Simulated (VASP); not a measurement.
# MgO in VASP: notebook

MgO is run at these levels: LDA; tasks: single point.

Everything below comes from runs of VASP 6.6.1. Logs are shortened: lines on timing, memory, paths and dates and some standing lists are left out, and cuts for length are marked.

### 1 The cell of the first run

The cell holds a slab with vacuum, 2 atoms: a = 3.124 Å, b = 3.124 Å, c = 28.000 Å, α = 90.00°, β = 90.00°, γ = 120.00°.

### 2 Single point, LDA

INCAR

```
SYSTEM = MgO
PREC = Accurate ; ENCUT = 520
EDIFF = 1E-6 ; ISMEAR = 0
SIGMA = 0.02 ; LREAL = .FALSE.
LASPH = .TRUE. ; NELM = 120
ALGO = Normal ; ISIF = 2
LWAVE = .FALSE. ; LCHARG = .TRUE.
LDIPOL = .TRUE. ; IDIPOL = 3
DIPOL = 0.5 0.5 0.500 ; LELF = .TRUE.
LVHAR = .TRUE. ; LVACPOTAV = .TRUE.
NBANDS = 11 ; GGA_COMPAT = .FALSE.
NELMDL = -8
```

KPOINTS

```
regular mesh
0
G
  9 9 1
  0 0 0
```

POSCAR

```
MgO
1.0
    3.1240000000      0.0000000000      0.0000000000
   -1.5620000000      2.7054633614      0.0000000000
    0.0000000000      0.0000000000     28.0000000000
Mg O
1 1
Direct
    0.3333333333      0.6666666667      0.5153035714
    0.6666666667      0.3333333333      0.4846964286
```

Potentials or basis: VASP PAW LDA potentials, release 64 (Mg, O).

On the command line:

```
$ cat potpaw_LDA.64/Mg/POTCAR potpaw_LDA.64/O/POTCAR > POTCAR
$ mpirun -np 1 vasp_std > vasp.out
```

OUTCAR:

```text
SYSTEM = MgO
   PREC = Accurate
   ENCUT = 520
   EDIFF = 1E-6
   ISMEAR = 0
   LREAL = .FALSE.
   LASPH = .TRUE.
   NELM = 120
   ISIF = 2
   NELMDL = -8

 ion  position               nearest neighbor table
   1  0.333  0.667  0.515-   2 2.00   2 2.00   2 2.00
   2  0.667  0.333  0.485-   1 2.00   1 2.00   1 2.00

  LATTYP: Found a hexagonal cell.
 ALAT       =     3.1240000000
 C/A-ratio  =     8.9628681178

  Lattice vectors:

 A1 = (   3.1240000000,   0.0000000000,   0.0000000000)
 A2 = (  -1.5620000000,   2.7054633614,   0.0000000000)
 A3 = (   0.0000000000,   0.0000000000,  28.0000000000)

Analysis of symmetry for initial positions (statically):
=====================================================================
 Subroutine PRICEL returns:
 Original cell was already a primitive cell.

 Routine SETGRP: Setting up the symmetry group for a
 hexagonal supercell.

 Subroutine GETGRP returns: Found  6 space group operations
 (whereof  6 operations were pure point group operations)
 out of a pool of 24 trial point group operations.

The static configuration has the point symmetry C_3v.

Analysis of symmetry for dynamics (positions and initial velocities):
=====================================================================
 Subroutine PRICEL returns:
 Original cell was already a primitive cell.

 Routine SETGRP: Setting up the symmetry group for a
 hexagonal supercell.

 Subroutine GETGRP returns: Found  6 space group operations
 (whereof  6 operations were pure point group operations)
 out of a pool of 24 trial point group operations.

The dynamic configuration has the point symmetry C_3v.

 Subroutine INISYM returns: Found  6 space group operations
 (whereof  6 operations are pure point group operations),
 and found     1 'primitive' translations

----------------------------------------------------------------------------------------

                                     Primitive cell

  volume of cell :     236.6523

  direct lattice vectors                    reciprocal lattice vectors
     3.124000000  0.000000000  0.000000000     0.320102433  0.184811226  0.000000000
    -1.562000000  2.705463361  0.000000000     0.000000000  0.369622451  0.000000000
     0.000000000  0.000000000 28.000000000     0.000000000  0.000000000  0.035714286

  length of vectors
     3.124000000  3.124000000 28.000000000     0.369622451  0.369622451  0.035714286

  position of ions in fractional coordinates (direct lattice)
     0.333333333  0.666666667  0.515303571
     0.666666667  0.333333333  0.484696429

  ion indices of the primitive-cell ions
   primitive index   ion index
                 1           1
                 2           2

----------------------------------------------------------------------------------------

 KPOINTS: regular mesh

Automatic generation of k-mesh.
 Grid dimensions read from file:
 generate k-points for:    9    9    1

 Generating k-lattice:

  Cartesian coordinates                     Fractional coordinates (reciprocal lattice)
     0.035566937  0.020534581  0.000000000     0.111111111  0.000000000  0.000000000
     0.000000000  0.041069161  0.000000000     0.000000000  0.111111111  0.000000000
     0.000000000  0.000000000  0.035714286     0.000000000  0.000000000  1.000000000

  Length of vectors
     0.041069161  0.041069161  0.035714286

  Shift w.r.t. Gamma in fractional coordinates (k-lattice)
     0.000000000  0.000000000  0.000000000

 Subroutine IBZKPT returns following result:
 ===========================================

 Found     12 irreducible k-points:

 Following reciprocal coordinates:
            Coordinates               Weight
  0.000000  0.000000  0.000000      1.000000
  0.111111 -0.000000  0.000000      6.000000
  0.222222  0.000000  0.000000      6.000000
  0.333333 -0.000000  0.000000      6.000000
  0.444444  0.000000  0.000000      6.000000
  0.111111  0.111111  0.000000      6.000000
  0.222222  0.111111  0.000000     12.000000
  0.333333  0.111111  0.000000     12.000000
  0.444444  0.111111  0.000000      6.000000
  0.222222  0.222222  0.000000      6.000000
  0.333333  0.222222  0.000000     12.000000
  0.333333  0.333333  0.000000      2.000000
   k-points           NKPTS =     12   k-points in BZ     NKDIM =     12   number of bands    NBANDS=     11
   number of dos      NEDOS =    301   number of ions     NIONS =      2
   total plane-waves  NPLWV = 120960
   dimension x,y,z NGX =    24 NGY =   24 NGZ =  210
   dimension x,y,z NGXF=    48 NGYF=   48 NGZF=  420
   ions per type =               1   1
   NGX,Y,Z   is equivalent  to a cutoff of  12.77, 12.77, 12.47 a.u.
   NGXF,Y,Z  is equivalent  to a cutoff of  25.54, 25.54, 24.94 a.u.
 SYSTEM =  MgO
   PREC   = accura    normal or accurate (medium, high low for compatibility)
   ISTART =      0    job   : 0-new  1-cont  2-samecut
   ICHARG =      2    charge: 1-file 2-atom 10-const
   ISPIN  =      1    spin polarized calculation?
   LNONCOLLINEAR =      F non collinear calculations
   LSORBIT =      F    spin-orbit coupling
   LASPH  =      T    aspherical Exc in radial PAW
   ENCUT  =  520.0 eV  38.22 Ry    6.18 a.u.   5.81  5.81 52.06*2*pi/ulx,y,z
   NELM   =    120;   NELMIN=  2; NELMDL= -8     # of ELM steps
   EDIFF  = 0.1E-05   stopping-criterion for ELM
   LREAL  =      F    real-space projection
   EDIFFG = 0.1E-04   stopping-criterion for IOM
   NSW    =      0    number of steps for IOM
   IBRION =     -1    ionic relax: 0-MD 1-quasi-New 2-CG
   NFREE  =      0    steps in history (QN), initial steepest desc. (CG)
   ISIF   =      2    stress and relaxation
   ISYM   =      2    0-nonsym 1-usesym 2-fastsym
   POTIM  = 0.5000    time-step for ionic-motion
   TEBEG  =    0.0;   TEEND  =   0.0 temperature during run
   PSTRESS=    0.0 pullay stress
   NELECT =       8.0000    total number of electrons
   NUPDOWN=      -1.0000    fix difference up-down
   EMIN   =  10.00;   EMAX   =-10.00  energy-range for DOS
   EFERMI =   0.00;   METHOD = LEGACY
   ISMEAR =     0;   SIGMA  =   0.02  broadening in eV -4-tet -1-fermi 0-gaus
   EFERMI_NEDOS =   21; number of points for ismear=-14 and -15
   IALGO  =     38    algorithm
   IMIX   =      4    mixing-type and parameters
     AMIX     =   0.40;   BMIX     =  1.00
     AMIX_MAG =   1.60;   BMIX_MAG =  1.00
  volume/ion in A,a.u.               =     118.33       798.50
  Fermi-wavevector in a.u.,A,eV,Ry     =   0.529340  1.000307  3.812362  0.280201
  Thomas-Fermi vector in A             =   1.551391
   LORBIT       =      0    0 simple, 1 ext, 2 COOP (PROOUT), +10 PAW based schemes
   GGA     = CA    functional components
   LHFCALC =     F    Hartree Fock is set to
   AEXX    =    0.0000 exact exchange contribution
   IVDW    =     0    specifies the selected vdW correction
   LEPSILON=     F    determine dielectric tensor
   LRPA    =     F    only Hartree local field effects (RPA)
 non-spin polarized calculation
 Gauss-broadening in eV      SIGMA  =   0.02
  energy-cutoff  :      520.00
  volume of cell :      236.65
 maximum number of plane-waves:      6414
 NGX is ok and might be reduce to    24
   NGX = 11   NGY = 11   NGZ =105

 number of electron       8.0000000 magnetization

 dipolmoment           0.000000      0.000000     -0.286323 electrons x Angstroem

 Free energy of the ion-electron system (eV)
  ---------------------------------------------------
  ext. energy  EPLUGINS =         0.00000000
  ---------------------------------------------------
  free energy    TOTEN  =       -10.23026773 eV

  energy without entropy =      -10.23026773  energy(sigma->0) =      -10.23026773

 E-fermi :  -5.0196     XC(G=0):  -1.6052

 val. band max:       -5.1315038430   @ k =   0.0000   0.0000   0.0000
 cond. band min:      -4.8456508849   @ k =   0.0000   0.0000   0.0000
 fundamental gap:      0.2858529581
 Fermi energy:        -5.0196227607

 k-point     1 :       0.0000    0.0000    0.0000
  band No.  band energies     occupation
      1     -20.6440      2.00000
      2      -7.9518      2.00000
      3      -5.1315      2.00000
      4      -5.1315      2.00000
      5      -4.8457      0.00000
      6      -2.3821      0.00000
      7      -1.7950      0.00000
      8      -0.8023      0.00000
      9       0.5158      0.00000
     10       1.9276      0.00000
     11       3.0847      0.00000

 k-point     2 :       0.1111   -0.0000    0.0000
  band No.  band energies     occupation
      1     -20.5851      2.00000
      2      -7.7988      2.00000
      3      -5.5365      2.00000
      4      -5.1836      2.00000
      5      -4.6267      0.00000
      6      -2.1257      0.00000
      7      -1.5377      0.00000
      8      -0.5393      0.00000
      9       0.7918      0.00000
     10       2.2327      0.00000
     11       3.3457      0.00000

 k-point     3 :       0.2222    0.0000    0.0000
  band No.  band energies     occupation
      1     -20.4317      2.00000
      2      -7.4213      2.00000
      3      -6.2364      2.00000
      4      -5.3118      2.00000
      5      -4.1563      0.00000
      6      -1.3793      0.00000
      7      -0.7847      0.00000
      8       0.2173      0.00000
      9       1.5612      0.00000
     10       3.0275      0.00000
     11       4.0294      0.00000
[... 99 lines left out ...]
 k-point    11 :       0.3333    0.2222    0.0000
  band No.  band energies     occupation
      1     -20.0743      2.00000
      2      -7.3226      2.00000
      3      -6.2858      2.00000
      4      -6.0167      2.00000
      5      -1.5909      0.00000
      6       0.3170      0.00000
      7       2.1520      0.00000
      8       2.5140      0.00000
      9       2.9942      0.00000
     10       3.9462      0.00000
     11       4.5363      0.00000

 k-point    12 :       0.3333    0.3333    0.0000
  band No.  band energies     occupation
      1     -20.0419      2.00000
      2      -6.9986      2.00000
      3      -6.7883      2.00000
      4      -5.9383      2.00000
      5      -0.3082      0.00000
      6      -0.1436      0.00000
      7       0.9315      0.00000
      8       4.0523      0.00000
      9       4.3519      0.00000
     10       4.4117      0.00000
     11       4.9313      0.00000

------------------------ aborting loop because EDIFF is reached ----------------------------------------

  FORCE on cell =-STRESS in cart. coord.  units (eV):
  Direction    XX          YY          ZZ          XY          YZ          ZX
  --------------------------------------------------------------------------------------
  -------------------------------------------------------------------------------------
  Total       -0.1191201     -0.1191201     -3.5534095      0.0000000      0.0000000      0.0000000
  in kB       -0.8064638     -0.8064638    -24.0572025      0.0000000      0.0000000      0.0000000
  external PRESSURE =      -8.5567100 kB  Pullay stress =       0.0000000 kB

 VOLUME and BASIS-vectors are now :
 -----------------------------------------------------------------------------
  energy-cutoff  :      520.00
  volume of cell :      236.65
      direct lattice vectors                 reciprocal lattice vectors
     3.124000000  0.000000000  0.000000000     0.320102433  0.184811226  0.000000000
    -1.562000000  2.705463361  0.000000000     0.000000000  0.369622451  0.000000000
     0.000000000  0.000000000 28.000000000     0.000000000  0.000000000  0.035714286

 POSITION                                       TOTAL-FORCE (eV/Angst)
 -----------------------------------------------------------------------------------
     -0.00000      1.80364     14.42850        -0.000000      0.000000     -4.160044
      1.56200      0.90182     13.57150         0.000000     -0.000000      4.160044
 -----------------------------------------------------------------------------------
    total drift:                               -0.000000      0.000000     -0.000555

  FREE ENERGIE OF THE ION-ELECTRON SYSTEM (eV)
  ---------------------------------------------------
  free  energy   TOTEN  =       -10.2302677275 eV

  energy  without entropy=      -10.2302677275  energy(sigma->0) =      -10.23026773

 vacuum level on the upper side and lower side of the slab        -2.326         3.805
```

Wall time 42 s (1 thread of Intel Xeon 8481C, shared host); peak memory 0.27 GiB.

What came out:

| Property | Result |
| --- | --- |
| Free energy | -10.2303 eV |
| Largest force | 4.160 eV/Å |
| Band gap on the k mesh | 0.29 eV |

Forces on the atoms (eV/Å):
```
Mg   0.000  0.000 -4.160
O    0.000  0.000  4.160
```

Caveat: semilocal functionals underestimate gaps, and a narrow one can read as zero.

### 3 Single point, LDA

INCAR

```
PREC     = Accurate       # precision mode
ENCUT    = 520            # plane-wave cutoff, eV
EDIFF    = 1E-6           # SCF threshold, eV
ISMEAR   = 0              # smearing method
SIGMA    = 0.02           # smearing width, eV
LREAL    = F              # projectors in reciprocal space
LASPH    = T              # aspherical terms in the spheres
NELM     = 120            # most SCF steps
ALGO     = Normal         # electronic algorithm
ISIF     = 2              # what is computed and relaxed
LWAVE    = F              # write WAVECAR
LCHARG   = T              # write CHGCAR
LDIPOL   = T            
IDIPOL   = 3            
DIPOL    = 0.5 0.5 0.500
LELF     = T              # ELF
LVHAR    = T            
LVACPOTAV= T            
NBANDS   = 11             # bands
GGA_COMPAT= F            
NELMDL   = -8
```

KPOINTS

```
regular mesh
0
Gamma
  9 9 1
```

POSCAR

```
MgO
1.0
    3.1240000000      0.0000000000      0.0000000000
   -1.5620000000      2.7054633614      0.0000000000
    0.0000000000      0.0000000000     28.0000000000
Mg O
1 1
Direct
    0.3333333333      0.6666666667      0.5127500000
    0.6666666667      0.3333333333      0.4872500000
```

Potentials or basis: VASP PAW LDA potentials, release 64 (Mg, O).

On the command line:

```
$ cat potpaw_LDA.64/Mg/POTCAR potpaw_LDA.64/O/POTCAR > POTCAR
$ mpirun -np 1 vasp_std > vasp.out
```

Wall time 51 s (1 thread of Intel Xeon 8481C, shared host); peak memory 0.26 GiB.

The run converged. Its results:

```yaml
Free_energy: -10.7727 eV
Largest_force: 3.414 eV/Å
Band_gap_on_the_k_mesh: 0.85 eV
```

Forces in eV/Å, atoms in the order of the input:
```
Mg   0.000  0.000 -3.414
O    0.000  0.000  3.414
```

Levels at points of the mesh, in eV from the valence-band top:
```
           k point  band 1  band 2  band 3  band 4  band 5  band 6  band 7  band 8
(0.00, 0.00, 0.00)  -15.40   -2.32    0.00    0.00    0.85    3.19    3.74    4.75
```

### 4 Single point, LDA

This run uses another cell than the first one.

INCAR

```
ALGO = Normal
DIPOL = 0.5 0.5 0.500
EDIFF = 1E-6
ENCUT = 520
GGA_COMPAT = F
IDIPOL = 3
ISIF = 2
ISMEAR = 0
LASPH = T
LCHARG = F
LDIPOL = T
LREAL = F
LWAVE = F
NBANDS = 11
NELM = 120
NELMDL = -8
PREC = Accurate
SIGMA = 0.02
```

KPOINTS

```
k-points
0
Gamma
  9 9 1
```

POSCAR

```
MgO
1.0
    3.2490000000      0.0000000000      0.0000000000
   -1.6245000000      2.8137165369      0.0000000000
    0.0000000000      0.0000000000     28.0000000000
Mg O
1 1
Direct
    0.3333333333      0.6666666667      0.5025535714
    0.6666666667      0.3333333333      0.4974464286
```

On the command line:

```
$ cat potpaw_LDA.64/Mg/POTCAR potpaw_LDA.64/O/POTCAR > POTCAR
$ mpirun -np 1 vasp_std > vasp.out
```

It took 40 s on 1 thread of Intel Xeon 8481C, shared host; peak memory 0.27 GiB.

The run converged. Its results:

| Item | Value |
| --- | --- |
| Free energy | -11.9943 eV |
| Largest force | 0.741 eV/Å |
| Band gap on the k mesh | 3.26 eV (least direct gap 3.55 eV) |

Forces in eV/Å, atoms in the order of the input:
```
Mg   0.000  0.000 -0.741
O    0.000  0.000  0.741
```

Levels at points of the mesh, in eV from the valence-band top:
| k point | band 1 | band 2 | band 3 | band 4 | band 5 | band 6 | band 7 | band 8 |
| --- | --- | --- | --- | --- | --- | --- | --- | --- |
| (0.00, 0.00, 0.00) | -15.07 | -1.05 | -0.29 | -0.29 | 3.26 | 5.23 | 5.57 | 6.13 |

### 5 The runs side by side

```csv
cell,gap on the mesh (eV),largest force (eV/Å)
"a = 3.124, b = 3.124, c = 28.000 Å, angles 90.0, 90.0, 120.0°, 2 atoms, atomic positions A",0.29,4.16
"a = 3.124, b = 3.124, c = 28.000 Å, angles 90.0, 90.0, 120.0°, 2 atoms, atomic positions B",0.85,3.41
"a = 3.249, b = 3.249, c = 28.000 Å, angles 90.0, 90.0, 120.0°, 2 atoms, atomic positions C",3.26,0.74
```

Alike in all rows: task single point; level LDA; potentials or basis VASP PAW LDA potentials, release 64 (Mg, O); no spin polarisation; k mesh 9 × 9 × 1; cutoff (eV) 520; smearing gaussian 0.02 eV.

Caveats: semilocal functionals underestimate gaps, and a narrow one can read as zero (at least some runs).

Total energies depend on the potentials used, so only differences within one code and one set of settings carry meaning.
